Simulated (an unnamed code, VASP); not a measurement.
HgTe in VASP and in the unnamed code

POSCAR

```
HgTe
1.0
    0.0000000000      3.2300000000      3.2300000000
    3.2300000000      0.0000000000      3.2300000000
    3.2300000000      3.2300000000      0.0000000000
Hg Te
1 1
Direct
    0.0000000000      0.0000000000      0.0000000000
    0.2500000000      0.2500000000      0.2500000000
```

File INCAR.step1:

```
ALGO     = Normal         # electronic algorithm
EDIFF    = 1E-5           # SCF threshold, eV
EDIFFG   = -0.005         # ionic threshold
ENCUT    = 550            # plane-wave cutoff, eV
GGA      = PE             # functional
GGA_COMPAT= False        
IBRION   = 2              # ionic algorithm
ISIF     = 3              # what is computed and relaxed
ISMEAR   = 0              # smearing method
LASPH    = True           # aspherical terms in the spheres
LCHARG   = False          # write CHGCAR
LREAL    = False          # projectors in reciprocal space
LWAVE    = True           # write WAVECAR
NELM     = 120            # most SCF steps
NELMIN   = 4            
NSW      = 100            # ionic steps
PREC     = Accurate       # precision mode
SIGMA    = 0.01           # smearing width, eV
```

INCAR.step2

```
ALGO     = Normal         # electronic algorithm
EDIFF    = 1E-7           # SCF threshold, eV
EDIFFG   = -0.005         # ionic threshold
ENCUT    = 550            # plane-wave cutoff, eV
GGA_COMPAT= False        
IBRION   = 2              # ionic algorithm
ISIF     = 3              # what is computed and relaxed
ISMEAR   = 0              # smearing method
ISTART   = 1            
LASPH    = True           # aspherical terms in the spheres
LCHARG   = False          # write CHGCAR
LMIXTAU  = True         
LREAL    = False          # projectors in reciprocal space
LWAVE    = False          # write WAVECAR
METAGGA  = R2SCAN         # meta-GGA
NELM     = 120            # most SCF steps
NELMIN   = 4            
NSW      = 80             # ionic steps
PREC     = Accurate       # precision mode
SIGMA    = 0.01           # smearing width, eV
```

KPOINTS

```
k-points
0
Gamma
  10 10 10
```

Input for the unnamed code:

```yaml
crystal:
  lattice:
    - [0.0, 3.23, 3.23]
    - [3.23, 0.0, 3.23]
    - [3.23, 3.23, 0.0]
  atoms:
    - { symbol: Hg, position: [0.0, 0.0, 0.0] }
    - { symbol: Te, position: [0.25, 0.25, 0.25] }
scf:
  occupations: { method: gaussian, width: 0.01 }
output:
  forces: true
  stress: true
  eigenvalues: true
  write_density: true
  write_potential: true
  elf: true
  volumetric_format: npy
hamiltonian:
  xc: r2scan
relax:
  f_tol: 0.005
  max_steps: 60
  cell: { stress_tol: 0.03 }
kpoints:
  mp_grid: { grid: [10, 10, 10] }
```

Alike in both runs: task relaxation of cell and atoms; functional r2SCAN; k mesh 10 × 10 × 10; occupations gaussian, width 0.01 eV; no spin polarisation.

```csv
,VASP,unnamed code
version,VASP 6.6.1,unnamed code
potentials or method,"VASP PAW PBE potentials, release 64 (Hg, Te)","scalar-relativistic, plane waves, PAW"
plane-wave cutoff (eV),550,500
valence electrons in the cell,18,36
```

```csv
,VASP,unnamed code,unnamed code less VASP
"gap on the k mesh at the Fermi level, each at its own relaxed structure (eV)",none,none,-
relaxed volume (Å³/atom),35.54,35.48,-0.059
relaxed length of the cell vector where the two differ most in proportion (Å),4.650,4.647,-0.0026
```

VASP's potentials were made for PBE, not for r2SCAN. A gap of «none» marks a metal or a gap that the smearing closes. VASP's potentials hold 18 valence electrons a cell and the unnamed code's 36, so a difference there can come from the potentials and not from the codes.

Neither program's run includes spin-orbit coupling.

How long it took:

|  | VASP | unnamed code |
| --- | --- | --- |
| wall time | not given | 27 s |
| run on | 1 core | 4 threads |
| processor | virtual AMD Turin | Arm Neoverse V1 |
| launch command | `mpirun -np 1 vasp_std > vasp.out` | `dft run input.yaml --threads 4 --pin off --max-ram 12288MiB --backend cpu --events-out ev --progress --plain --runs-dir out` |

Each run was timed once on a host shared with other jobs, which can slow it. The unnamed code's time covers its whole relaxation, of 5 steps. The unnamed code was a development build.
